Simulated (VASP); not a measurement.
The system is Be3C.

```
Be C
1.0
     0.00000    2.58722    2.58722
     2.58722    0.00000    2.58722
     2.58722    2.58722    0.00000
Be C
3 1
Direct
  0.50000 0.50000 0.50000
  0.25000 0.25000 0.25000
  0.75000 0.75000 0.75000
  0.00000 0.00000 0.00000
```

* Program: VASP 6.6.1
* Task: relaxation of cell and atoms
* Functional: PBE
* Potentials or basis: VASP PAW PBE potentials, release 64 (Be, C)
* Cutoff: 600 eV
* k mesh: 6 × 6 × 6
* Occupations: gaussian, width 0.1 eV
* Spin: no spin polarisation

At the start: pressure -10.3 GPa; volume 8.66 Å³/atom.

Where does the relaxation end?

Over 3 steps the energy falls by 32.0 meV/atom and the volume is 7.73 Å³/atom (-10.7 %); space group Fm-3m (No. 225, to 0.1 Å) before and after.

Step by step:
| step | energy change (eV) | largest force (eV/Å) | pressure (GPa) | volume (Å³) |
| --- | --- | --- | --- | --- |
| 1 | 0.0000 | 0.0000 | -10.25 | 34.64 |
| 2 | -0.1168 | 0.0000 | -3.33 | 31.93 |
| 3 | -0.1280 | 0.0000 | -0.09 | 30.91 |

Final structure:
```yaml
crystal:
  lattice:
    - [0.00000, 2.49098, 2.49098]
    - [2.49098, 0.00000, 2.49098]
    - [2.49098, 2.49098, 0.00000]
  atoms:
    - { symbol: Be, position: [0.50000, 0.50000, 0.50000] }
    - { symbol: Be, position: [0.25000, 0.25000, 0.25000] }
    - { symbol: Be, position: [0.75000, 0.75000, 0.75000] }
    - { symbol: C, position: [0.00000, 0.00000, 0.00000] }
```

The PBE cell relaxation behind this (4 atoms in its input) needed 30 s of wall time on one MPI rank of Intel Xeon 8481C. Command: `mpirun -np 1 vasp_std > vasp.out`. The host was shared with other jobs, which can slow a run.
